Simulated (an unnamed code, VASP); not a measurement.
# Ta in VASP and in the unnamed code

```
Ta
1.0
    -1.65128    1.65128    1.65128
     1.65128   -1.65128    1.65128
     1.65128    1.65128   -1.65128
Ta
1
Direct
  0.00000 0.00000 0.00000
```

Alike in both runs: task single point; functional PBE; k mesh 14 × 14 × 14; no spin polarisation.

|  | VASP | unnamed code |
| --- | --- | --- |
| version | VASP 6.6.1 | unnamed code |
| potentials or method | VASP PAW PBE potentials, release 64 (Ta_pv), cutoff 500 eV | plane waves, PAW |
| occupations | methfessel-paxton of order 1, width 0.2 eV | cold, width 0.2 eV |
| valence electrons in the cell | 11 | 13 |

```tsv
	VASP	unnamed code	unnamed code less VASP
pressure (GPa)	3.1	3.1	-0.07
```

VASP's potentials hold 11 valence electrons a cell and the unnamed code's 13, so a difference there can come from the potentials and not from the codes. The unnamed code's warnings: stress scf threshold loose.

Spin-orbit coupling is off throughout.
